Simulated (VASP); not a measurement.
# BAs (F-43m) in VASP: further runs

Runs on BAs. Level: PBE. Tasks: vibrations by perturbation theory, elastic constants.

Program: VASP 6.6.1. These are calculated values, not measurements. Logs are shortened: lines on timing, memory, paths and dates and some standing lists are left out, and cuts for length are marked.

## Step 1: The cell of the first run

It takes space group F-43m (No. 216, cubic). Conventional cell: a = 4.841 Å, b = 4.841 Å, c = 4.841 Å, α = 90.00°, β = 90.00°, γ = 90.00°. B (site symmetry -43m) has 4 As at 2.10 Å within 2.8 Å. As (site symmetry -43m) has 4 B at 2.10 Å within 2.8 Å.

## Step 2: Vibrations by perturbation theory, PBE (14.18 Å³/atom)

File INCAR:

```
PREC     = Accurate       # precision mode
ENCUT    = 520            # plane-wave cutoff, eV
EDIFF    = 1E-8           # SCF threshold, eV
ISMEAR   = 0              # smearing method
SIGMA    = 0.01           # smearing width, eV
LREAL    = F              # projectors in reciprocal space
LASPH    = T              # aspherical terms in the spheres
NELM     = 100            # most SCF steps
ALGO     = Normal         # electronic algorithm
ISIF     = 2              # what is computed and relaxed
LWAVE    = F              # write WAVECAR
LCHARG   = F              # write CHGCAR
GGA      = PE             # functional
IBRION   = 8              # ionic algorithm
NSW      = 1              # ionic steps
LEPSILON = T              # dielectric tensor by DFPT
```

File KPOINTS:

```
regular mesh
0
Gamma
  10 10 10
```

File POSCAR:

```
BAs
1.0
    0.0000000000      2.4205695641      2.4205695641
    2.4205695641      0.0000000000      2.4205695641
    2.4205695641      2.4205695641      0.0000000000
B As
1 1
Direct
    0.0000000000      0.0000000000      0.0000000000
    0.7500000000      0.7500000000      0.7500000000
```

Potentials or basis: VASP PAW PBE potentials, release 64 (B, As).

Launch:

```
cat potpaw_PBE.64/B/POTCAR potpaw_PBE.64/As/POTCAR > POTCAR
mpirun -np 1 vasp_std > vasp.out
```

OUTCAR:

```text
PREC = Accurate
   ENCUT = 520
   EDIFF = 1E-8
   ISMEAR = 0
   LREAL = F
   LASPH = T
   NELM = 100
   ISIF = 2
   GGA = PE
   IBRION = 8
   NSW = 1
   LEPSILON = T

 ion  position               nearest neighbor table
   1  0.000  0.000  0.000-   2 2.10   2 2.10   2 2.10   2 2.10
   2  0.750  0.750  0.750-   1 2.10   1 2.10   1 2.10   1 2.10

  LATTYP: Found a face centered cubic cell.
 ALAT       =     4.8411391282

  Lattice vectors:

 A1 = (   0.0000000000,   2.4205695641,   2.4205695641)
 A2 = (   2.4205695641,   0.0000000000,   2.4205695641)
 A3 = (   2.4205695641,   2.4205695641,   0.0000000000)

Analysis of symmetry for initial positions (statically):
=====================================================================
 Subroutine PRICEL returns:
 Original cell was already a primitive cell.

 Routine SETGRP: Setting up the symmetry group for a
 face centered cubic supercell.

 Subroutine GETGRP returns: Found 24 space group operations
 (whereof 24 operations were pure point group operations)
 out of a pool of 48 trial point group operations.

The static configuration has the point symmetry T_d .

Analysis of symmetry for dynamics (positions and initial velocities):
=====================================================================
 Subroutine PRICEL returns:
 Original cell was already a primitive cell.

 Routine SETGRP: Setting up the symmetry group for a
 face centered cubic supercell.

 Subroutine GETGRP returns: Found 24 space group operations
 (whereof 24 operations were pure point group operations)
 out of a pool of 48 trial point group operations.

The dynamic configuration has the point symmetry T_d .

 Subroutine INISYM returns: Found 24 space group operations
 (whereof 24 operations are pure point group operations),
 and found     1 'primitive' translations

----------------------------------------------------------------------------------------
[... 495 lines left out ...]
     0.00000  0.00626  5.58577
     0.00000  5.58577  0.00626

 MACROSCOPIC STATIC DIELECTRIC TENSOR (including local field effects in DFT)
 ------------------------------------------------------
          10.069145     0.000000     0.000000
          -0.000000    10.069145     0.000000
          -0.000000     0.000000    10.069145
 ------------------------------------------------------

 PIEZOELECTRIC TENSOR (including local field effects)  for field in x, y, z        (e  Angst)
          XX          YY          ZZ          XY          YZ          ZX
  --------------------------------------------------------------------------------
  x    -0.00000     0.00000    -0.00000     0.00000    -0.06683     0.00000
  y     0.00000    -0.00000     0.00000     0.00000     0.00000    -0.06683
  z     0.00000     0.00000     0.00000    -0.06683     0.00000     0.00000

 PIEZOELECTRIC TENSOR (including local field effects)  for field in x, y, z        (C/m^2)
          XX          YY          ZZ          XY          YZ          ZX
  --------------------------------------------------------------------------------
  x    -0.00000     0.00000    -0.00000     0.00000    -0.03775     0.00000
  y     0.00000    -0.00000     0.00000     0.00000     0.00000    -0.03775
  z     0.00000     0.00000     0.00000    -0.03775     0.00000     0.00000

 BORN EFFECTIVE CHARGES (including local field effects) (in |e|, cummulative output)
 ---------------------------------------------------------------------------------
 ion    1
    1    -0.40881     0.00000    -0.00000
    2     0.00000    -0.40881     0.00000
    3     0.00000     0.00000    -0.40881
 ion    2
    1     0.40881    -0.00000     0.00000
    2    -0.00000     0.40881    -0.00000
    3    -0.00000    -0.00000     0.40881

 INTERNAL STRAIN TENSOR FOR ION    2 for displacements in x,y,z  (eV/Angst):
          X           Y           Z          XY          YZ          ZX
  --------------------------------------------------------------------------------
  x     0.00000    -0.00000    -0.00000     0.00000     5.58577     0.00000
  y    -0.00000    -0.00000    -0.00000     0.00000     0.00000     5.58577
  z    -0.00000    -0.00000     0.00000     5.58577     0.00000     0.00000

 SECOND DERIVATIVES (NOT SYMMETRIZED)
 ------------------------------------
               1X          1Y          1Z          2X          2Y          2Z
  1X   -15.533651    0.000000    0.000000   15.533651    0.000000    0.000000
  1Y     0.000000  -15.533651    0.000000    0.000000   15.533651    0.000000
  1Z     0.000000    0.000000  -15.533651    0.000000    0.000000   15.533651
  2X    15.530215    0.000000    0.000000  -15.530215    0.000000    0.000000
  2Y     0.000000   15.530215    0.000000    0.000000  -15.530215    0.000000
  2Z     0.000000    0.000000   15.530215    0.000000    0.000000  -15.530215

 Eigenvectors and eigenvalues of the dynamical matrix
 ----------------------------------------------------

   1 f  =   20.045543 THz   125.949863 2PiTHz  668.647352 cm-1    82.901669 meV
             X         Y         Z           dx          dy          dz
      0.000000  0.000000  0.000000     0.000000    0.934839    0.000000
      3.630854  3.630854  3.630854     0.000000   -0.355072    0.000000
[... 21 lines left out ...]
   6 f/i=    0.000736 THz     0.004623 2PiTHz    0.024544 cm-1     0.003043 meV
             X         Y         Z           dx          dy          dz
      0.000000  0.000000  0.000000     0.000000   -0.355072    0.000000
      3.630854  3.630854  3.630854     0.000000   -0.934839    0.000000

--------------------------------------------------------------------------------------------------------

 MACROSCOPIC STATIC DIELECTRIC TENSOR IONIC CONTRIBUTION
 ------------------------------------------------------
           0.068643    -0.000000    -0.000000
          -0.000000     0.068643    -0.000000
          -0.000000    -0.000000     0.068643
 ------------------------------------------------------

 ELASTIC MODULI CONTR FROM IONIC RELAXATION (kBar)
 Direction    XX          YY          ZZ          XY          YZ          ZX
 --------------------------------------------------------------------------------
 XX          -0.0000     -0.0000      0.0000      0.0000     -0.0000      0.0000
 YY          -0.0000     -0.0000     -0.0000      0.0000      0.0000      0.0000
 ZZ           0.0000     -0.0000     -0.0000     -0.0000      0.0000      0.0000
 XY           0.0000      0.0000     -0.0000   -120.6682      0.0000      0.0000
 YZ          -0.0000      0.0000      0.0000      0.0000   -120.6682      0.0000
 ZX           0.0000      0.0000      0.0000      0.0000      0.0000   -120.6682
 --------------------------------------------------------------------------------

 PIEZOELECTRIC TENSOR IONIC CONTR  for field in x, y, z        (C/m^2)
          XX          YY          ZZ          XY          YZ          ZX
  --------------------------------------------------------------------------------
  x     0.00000    -0.00000    -0.00000     0.00000     0.08564    -0.00000
  y    -0.00000    -0.00000    -0.00000    -0.00000    -0.00000     0.08564
  z    -0.00000    -0.00000     0.00000     0.08564    -0.00000    -0.00000
```

stdout:

```text
POSCAR found type information on POSCAR B As
 POSCAR found :  2 types and       2 ions
 scaLAPACK will be used
 LDA part: xc-table for (Slater+PW92), standard interpolation
 POSCAR, INCAR and KPOINTS ok, starting setup
 FFT: planning ... GRIDC
 FFT: planning ... GRID_SOFT
 FFT: planning ... GRID
 WAVECAR not read
 entering main loop
[... 24 lines left out ...]
 dielectric tensor                  component  3 :     1.880     2.224    10.069
 Linear response DOF=           2
 Linear response progress:
 first order change of Fermi-energy   0.15308E-03
 force on displaced ion       1 direction 1 : -15.534   0.000   0.000
 Born effective charge ion    1 direction 1 :  -0.424   0.000   0.000
 Linear response progress:
 first order change of Fermi-energy   0.79575E-04
 force on displaced ion       2 direction 1 : -15.530   0.000   0.000
 Born effective charge ion    2 direction 1 :   0.399   0.000   0.000
 Born effective charges drift removed
 Linear response finished
```

Run time: 5.8 min. Hardware: 1 thread of Intel Xeon 8259CL, shared host; peak memory 0.26 GiB.

Results:

```yaml
Electronic_dielectric_tensor_diagonal: 10.07
Born_charges_mean_of_the_diagonal: B -0.41; As +0.41 e
Highest_phonon_frequency_at_Γ_LO-TO_splitting_left_out: 669 cm⁻¹
```

Phonon frequencies in cm⁻¹ (negative: imaginary):
```
              q point        frequencies
(0.000, 0.000, 0.000)  0 0 0 669 669 669
```

Electronic dielectric tensor:
```
10.07  0.00  0.00
 0.00 10.07  0.00
 0.00  0.00 10.07
```

Born effective charge tensors (e):
atom 1, B
```
-0.41  0.00  0.00
 0.00 -0.41  0.00
 0.00  0.00 -0.41
```
atom 2, As
```
0.41 0.00 0.00
0.00 0.41 0.00
0.00 0.00 0.41
```

Caveat: the cell stands under pressure or tension, which shifts response properties.

## Step 3: Elastic constants, PBE

This run uses another cell than the first one, of 11.57 Å³/atom.

File INCAR:

```
PREC = Accurate ; ENCUT = 600
EDIFF = 1E-8 ; ISMEAR = 0
SIGMA = 0.01 ; LREAL = False
LASPH = True ; NELM = 80
ALGO = Normal ; ISIF = 3
LWAVE = False ; LCHARG = False
GGA = PE ; NBANDS = 11
IBRION = 6 ; NFREE = 2
POTIM = 0.015 ; NSW = 1
```

File KPOINTS:

```
Automatic mesh
0
Gamma
  10 10 10
```

File POSCAR:

```
BAs
1.0
    0.0000000000      2.2619536759      2.2619536759
    2.2619536759      0.0000000000      2.2619536759
    2.2619536759      2.2619536759      0.0000000000
B As
1 1
Direct
    0.0000000000      0.0000000000      0.0000000000
    0.7500000000      0.7500000000      0.7500000000
```

Potentials or basis: VASP PAW PBE potentials, release 64 (B, As).

Launch:

```
cat potpaw_PBE.64/B/POTCAR potpaw_PBE.64/As/POTCAR > POTCAR
mpirun -np 1 vasp_std > vasp.out
```

Wall time 12 min (1 thread of Intel Xeon 8259CL, shared host); peak memory 0.31 GiB.

It converged, with:

```yaml
Elastic_constants_C11_C12_C44: 420, 190, 194 GPa
Voigt_bulk_modulus: 267 GPa
Highest_phonon_frequency_at_Γ_LO-TO_splitting_left_out: 818 cm⁻¹
```

Phonon frequencies in cm⁻¹ (negative: imaginary):
| q point | frequencies |
| --- | --- |
| (0.000, 0.000, 0.000) | 0 0 0 818 818 818 |

Elastic tensor in Voigt notation (GPa, in the Cartesian axes of the cell as first typed):
```
420 190 190   0   0   0
190 420 190   0   0   0
190 190 420   0   0   0
  0   0   0 194   0   0
  0   0   0   0 194   0
  0   0   0   0   0 194
```

Clamped-ion elastic tensor (GPa):
```
420 190 190   0   0   0
190 420 190   0   0   0
190 190 420   0   0   0
  0   0   0 270   0   0
  0   0   0   0 270   0
  0   0   0   0   0 270
```

Note on the elastic constants: the cell is under a pressure of 36.4 GPa, the mean of the first three numbers on OUTCAR's first "in kB" line. VASP's IBRION = 6 tables leave the pressure out of the nine constants of the upper-left block (C11, C12, …, C33). This is a convention, and it matters only for a stressed cell: the moduli and the test of stability need the slopes of stress against strain, which include it. So 36.4 GPa was added to those nine, and the others, such as C44, are unchanged. That makes C11 420 GPa in place of 384, and the Voigt bulk modulus 267 GPa in place of 231.

Caveat: the cell is under stress, which shifts elastic constants.

## Step 4: Elastic constants, PBE

This run uses another cell than the first one, of 12.46 Å³/atom.

File INCAR:

```
SYSTEM = BAs
PREC = Accurate ; ENCUT = 600
EDIFF = 1E-8 ; ISMEAR = 0
SIGMA = 0.01 ; LREAL = .FALSE.
LASPH = .TRUE. ; NELM = 60
ALGO = Normal ; ISIF = 3
LWAVE = .FALSE. ; LCHARG = .FALSE.
GGA = PE ; NBANDS = 11
IBRION = 6 ; NFREE = 2
POTIM = 0.015 ; NSW = 1
```

File KPOINTS:

```
regular mesh
0
G
  10 10 10
  0 0 0
```

File POSCAR:

```
BAs
1.0
    0.0000000000      2.3184663821      2.3184663821
    2.3184663821      0.0000000000      2.3184663821
    2.3184663821      2.3184663821      0.0000000000
B As
1 1
Direct
    0.0000000000      0.0000000000      0.0000000000
    0.7500000000      0.7500000000      0.7500000000
```

Launch:

```
cat potpaw_PBE.64/B/POTCAR potpaw_PBE.64/As/POTCAR > POTCAR
mpirun -np 1 vasp_std > vasp.out
```

It took 14 min on 1 thread of Intel Xeon 8259CL, shared host; peak memory 0.32 GiB.

The run converged. Its results:

* Elastic constants C11, C12, C44: 353, 132, 176 GPa
* Voigt bulk modulus: 206 GPa
* Highest phonon frequency at Γ, LO-TO splitting left out: 760 cm⁻¹

Phonon frequencies in cm⁻¹ (negative: imaginary):
```csv
q point,frequencies
"(0.000, 0.000, 0.000)",0 0 0 760 760 760
```

Elastic tensor in Voigt notation (GPa, in the Cartesian axes of the cell as first typed):
```
353 132 132   0   0   0
132 353 132   0   0   0
132 132 353   0   0   0
  0   0   0 176   0   0
  0   0   0   0 176   0
  0   0   0   0   0 176
```

Clamped-ion elastic tensor (GPa):
```
353 132 132   0   0   0
132 353 132   0   0   0
132 132 353   0   0   0
  0   0   0 221   0   0
  0   0   0   0 221   0
  0   0   0   0   0 221
```

Note on the elastic constants: here the cell is under a pressure of 19.0 GPa, so 19.0 GPa was added to the nine constants of the upper-left block (C11, C12, …, C33). That makes C11 353 GPa in place of 334, and the Voigt bulk modulus 206 GPa in place of 187.

Caveat: the cell is under stress, which shifts elastic constants.

[end of part 1 of 2]
